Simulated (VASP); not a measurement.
# Ru in VASP: relaxation of the atoms with PBE

Aim: the relaxation of the atoms of Ru with PBE.

All numbers are computed with VASP 6.6.1; they aren't measurements. Logs are shortened: lines on timing, memory, paths and dates and some standing lists are left out, and cuts for length are marked.

### Step 1. The cell of the first run

The cell holds a slab with vacuum, 16 atoms: a = 5.440 Å, b = 5.440 Å, c = 23.445 Å, α = 90.00°, β = 90.00°, γ = 120.00°.

### Step 2. Relaxation of the atoms, PBE

Contents of INCAR:

```
PREC = Accurate ; ENCUT = 520
EDIFF = 1E-7 ; ISMEAR = 0
SIGMA = 0.1 ; LREAL = Auto
LASPH = T ; NELM = 100
ALGO = Normal ; ISIF = 2
LWAVE = F ; LCHARG = F
LDIPOL = T ; IDIPOL = 3
DIPOL = 0.5 0.5 0.500 ; GGA = PE
IBRION = 2 ; NSW = 90
EDIFFG = -0.03 ; KPAR = 4
```

Contents of KPOINTS:

```
regular mesh
0
Gamma
  6 6 1
```

Contents of POSCAR:

```
Ru
1.0
    5.4400501815      0.0000000000      0.0000000000
   -2.7200250907      4.7112216550      0.0000000000
    0.0000000000      0.0000000000     23.4451542447
Ru
16
Selective dynamics
Direct
    0.3333333333      0.1666666667      0.3625482653  F F F
    0.3333333333      0.6666666667      0.3625482653  F F F
    0.8333333333      0.1666666667      0.3625482653  F F F
    0.8333333333      0.6666666667      0.3625482653  F F F
    0.1666666667      0.3333333333      0.4541827551  F F F
    0.1666666667      0.8333333333      0.4541827551  F F F
    0.6666666667      0.3333333333      0.4541827551  F F F
    0.6666666667      0.8333333333      0.4541827551  F F F
    0.3333333333      0.1666666667      0.5458172449  T T T
    0.3333333333      0.6666666667      0.5458172449  T T T
    0.8333333333      0.1666666667      0.5458172449  T T T
    0.8333333333      0.6666666667      0.5458172449  T T T
    0.1666666667      0.3333333333      0.6374517347  T T T
    0.1666666667      0.8333333333      0.6374517347  T T T
    0.6666666667      0.3333333333      0.6374517347  T T T
    0.6666666667      0.8333333333      0.6374517347  T T T
```

Potentials or basis: VASP PAW PBE potentials, release 64 (Ru_pv).

Launch:

```
$ cat potpaw_PBE.64/Ru_pv/POTCAR > POTCAR
$ mpirun -np 4 vasp_std > vasp.out
```

OUTCAR:

```text
PREC = Accurate
   ENCUT = 520
   EDIFF = 1E-7
   ISMEAR = 0
   LREAL = Auto
   LASPH = T
   NELM = 100
   ISIF = 2
   GGA = PE
   IBRION = 2
   NSW = 90
   EDIFFG = -0.03

 ion  position               nearest neighbor table
   1  0.333  0.167  0.363-   5 2.66   6 2.66   7 2.66   2 2.72   2 2.72   4 2.72   4 2.72   3 2.72
                             3 2.72
   2  0.333  0.667  0.363-   6 2.66   5 2.66   8 2.66   1 2.72   1 2.72   3 2.72   3 2.72   4 2.72
                             4 2.72
   3  0.833  0.167  0.363-   7 2.66   8 2.66   5 2.66   4 2.72   4 2.72   2 2.72   2 2.72   1 2.72
                             1 2.72
   4  0.833  0.667  0.363-   8 2.66   7 2.66   6 2.66   3 2.72   3 2.72   1 2.72   1 2.72   2 2.72
                             2 2.72
   5  0.167  0.333  0.454-   1 2.66   9 2.66   2 2.66  10 2.66   3 2.66  11 2.66   6 2.72   6 2.72
                             8 2.72   8 2.72   7 2.72   7 2.72
   6  0.167  0.833  0.454-   2 2.66  10 2.66   9 2.66   1 2.66   4 2.66  12 2.66   5 2.72   5 2.72
                             7 2.72   7 2.72   8 2.72   8 2.72
   7  0.667  0.333  0.454-   3 2.66  11 2.66   4 2.66  12 2.66   1 2.66   9 2.66   8 2.72   8 2.72
                             6 2.72   6 2.72   5 2.72   5 2.72
   8  0.667  0.833  0.454-   4 2.66  12 2.66  11 2.66   3 2.66   2 2.66  10 2.66   7 2.72   7 2.72
                             5 2.72   5 2.72   6 2.72   6 2.72
   9  0.333  0.167  0.546-   5 2.66  13 2.66   6 2.66  14 2.66   7 2.66  15 2.66  10 2.72  10 2.72
[... 22 lines left out ...]
 A1 = (   5.4400501815,   0.0000000000,   0.0000000000)
 A2 = (  -2.7200250907,   4.7112216550,   0.0000000000)
 A3 = (   0.0000000000,   0.0000000000,  23.4451542447)

Analysis of symmetry for initial positions (statically):
=====================================================================
 Subroutine PRICEL returns following result:

  LATTYP: Found a hexagonal cell.
 ALAT       =     2.7200250907
 C/A-ratio  =     8.6194624911
[... 12 lines left out ...]
 Subroutine GETGRP returns: Found 12 space group operations
 (whereof 12 operations were pure point group operations)
 out of a pool of 24 trial point group operations.

The static configuration has the point symmetry D_3d.

Analysis of symmetry for dynamics (positions and initial velocities):
=====================================================================
 Subroutine PRICEL returns following result:

  LATTYP: Found a hexagonal cell.
 ALAT       =     2.7200250907
 C/A-ratio  =     8.6194624911
[... 12 lines left out ...]
 Subroutine GETGRP returns: Found 12 space group operations
 (whereof 12 operations were pure point group operations)
 out of a pool of 24 trial point group operations.

The dynamic configuration has the point symmetry D_3d.

Analysis of constrained symmetry for selective dynamics:
[... 137 lines left out ...]
   LEPSILON=     F    determine dielectric tensor
   LRPA    =     F    only Hartree local field effects (RPA)
 conjugate gradient relaxation of ions
 non-spin polarized calculation
 Gauss-broadening in eV      SIGMA  =   0.10
  energy-cutoff  :      520.00
  volume of cell :      600.88
 maximum number of plane-waves:     16242
   NGX = 21   NGY = 21   NGZ = 87

--------------------------------------- Ionic step        1  -------------------------------------------

 number of electron     224.0000093 magnetization

 Free energy of the ion-electron system (eV)
  ---------------------------------------------------
  ext. energy  EPLUGINS =         0.00000000
  ---------------------------------------------------
  free energy    TOTEN  =      -139.12936300 eV

  energy without entropy =     -139.03101708  energy(sigma->0) =     -139.08019004

------------------------ aborting loop because EDIFF is reached ----------------------------------------

 vacuum level on the upper side and lower side of the slab       (xc-potential included)        -0.060        -0.058

  FORCE on cell =-STRESS in cart. coord.  units (eV):
  Direction    XX          YY          ZZ          XY          YZ          ZX
  --------------------------------------------------------------------------------------
  -------------------------------------------------------------------------------------
  Total      -15.5257101    -15.5257101    -13.0621006     -0.0000000     -0.0000000      0.0000000
  in kB      -41.3973477    -41.3973477    -34.8284436     -0.0000000     -0.0000000      0.0000000
  external PRESSURE =     -39.2077130 kB  Pullay stress =       0.0000000 kB
[... 231 lines left out ...]
  FREE ENERGIE OF THE ION-ELECTRON SYSTEM (eV)
  ---------------------------------------------------
  free  energy   TOTEN  =      -139.2291544568 eV

  energy  without entropy=     -139.1293141546  energy(sigma->0) =     -139.17923431

 dipolmoment           0.000000      0.000000      0.003812 electrons x Angstroem

--------------------------------------- Ionic step        6  -------------------------------------------

 number of electron     224.0000081 magnetization

 dipolmoment           0.000000      0.000000     -0.005188 electrons x Angstroem

 Free energy of the ion-electron system (eV)
  ---------------------------------------------------
  ext. energy  EPLUGINS =         0.00000000
  ---------------------------------------------------
  free energy    TOTEN  =      -139.23003520 eV

  energy without entropy =     -139.13091949  energy(sigma->0) =     -139.18047734

 E-fermi :   1.4765     XC(G=0):  -5.9897

 val. band max:        1.4647064872   @ k =   0.3333   0.1667   0.0000
 cond. band min:       1.4951027354   @ k =   0.3333  -0.0000   0.0000
 fundamental gap:      0.0303962482
 Fermi energy:         1.4764772154

 k-point     1 :       0.0000    0.0000    0.0000
  band No.  band energies     occupation
      1     -42.1459      2.00000
      2     -42.1459      2.00000
      3     -42.1459      2.00000
      4     -42.1268      2.00000
      5     -42.0722      2.00000
      6     -42.0722      2.00000
[... 878 lines left out ...]
    123       2.2756      0.00000
    124       2.3062      0.00000
 [bands above 124 left out]

------------------------ aborting loop because EDIFF is reached ----------------------------------------

 vacuum level on the upper side and lower side of the slab       (xc-potential included)        -0.024         0.012

  FORCE on cell =-STRESS in cart. coord.  units (eV):
  Direction    XX          YY          ZZ          XY          YZ          ZX
  --------------------------------------------------------------------------------------
  -------------------------------------------------------------------------------------
  Total      -13.0395678    -13.0395678     -5.3824479     -0.0000000     -0.0000000      0.0000000
  in kB      -34.7683629    -34.7683629    -14.3516183     -0.0000000     -0.0000000      0.0000000
  external PRESSURE =     -27.9627814 kB  Pullay stress =       0.0000000 kB
[... 31 lines left out ...]
  FREE ENERGIE OF THE ION-ELECTRON SYSTEM (eV)
  ---------------------------------------------------
  free  energy   TOTEN  =      -139.2300352001 eV

  energy  without entropy=     -139.1309194882  energy(sigma->0) =     -139.18047734

 reached required accuracy - stopping structural energy minimisation

 vacuum level on the upper side and lower side of the slab         6.501         6.537
```

CONTCAR:

```text
Ru
   1.00000000000000
     5.4400501815000002    0.0000000000000000    0.0000000000000000
    -2.7200250907000001    4.7112216550000001    0.0000000000000000
     0.0000000000000000    0.0000000000000000   23.4451542446999994
  Ru
    16
Selective dynamics
Direct
[... 13 lines left out ...]
     0.1666666667000030    0.8333333332999970    0.6340712614336861   T   T   T
     0.6666666667000030    0.3333333332999970    0.6340712614336861   T   T   T
     0.6666666667000030    0.8333333332999970    0.6340712614336861   T   T   T

  0.00000000E+00  0.00000000E+00  0.00000000E+00
  0.00000000E+00  0.00000000E+00  0.00000000E+00
  0.00000000E+00  0.00000000E+00  0.00000000E+00
  0.00000000E+00  0.00000000E+00  0.00000000E+00
  0.00000000E+00  0.00000000E+00  0.00000000E+00
  0.00000000E+00  0.00000000E+00  0.00000000E+00
[... 8 lines left out ...]
  0.00000000E+00  0.00000000E+00  0.00000000E+00
  0.00000000E+00  0.00000000E+00  0.00000000E+00
```

Run time: 18 min. Hardware: 4 MPI ranks of Intel Xeon 6975P-C (Granite Rapids), shared host; peak memory 0.88 GiB.

Results:

```
Free energy               : -139.2300 eV
Energy gained by relaxing : 6.3 meV/atom
Ionic steps               : 6
Band gap on the k mesh    : zero (bands 112 and 113 overlap by 1.20 eV)
```

Step by step:
```csv
step,energy change (eV),largest force on free atoms (eV/Å),pressure (GPa)
1,0.0000,0.6582,-3.92
2,-0.0757,0.2054,-3.47
3,-0.0771,0.1732,-3.39
4,-0.0855,0.1441,-3.27
5,-0.0998,0.0467,-2.91
6,-0.1007,0.0145,-2.80
```

Final structure:
```
CELL_PARAMETERS angstrom
5.44005 0.00000 0.00000
-2.72003 4.71122 0.00000
0.00000 0.00000 23.44515
ATOMIC_POSITIONS crystal
Ru 0.33333 0.16667 0.36255
Ru 0.33333 0.66667 0.36255
Ru 0.83333 0.16667 0.36255
Ru 0.83333 0.66667 0.36255
Ru 0.16667 0.33333 0.45418
Ru 0.16667 0.83333 0.45418
Ru 0.66667 0.33333 0.45418
Ru 0.66667 0.83333 0.45418
Ru 0.33333 0.16667 0.54551
Ru 0.33333 0.66667 0.54551
Ru 0.83333 0.16667 0.54551
Ru 0.83333 0.66667 0.54551
Ru 0.16667 0.33333 0.63407
Ru 0.16667 0.83333 0.63407
Ru 0.66667 0.33333 0.63407
Ru 0.66667 0.83333 0.63407
```

The gap in the log of VASP goes by the Fermi energy; the results here count the filled bands.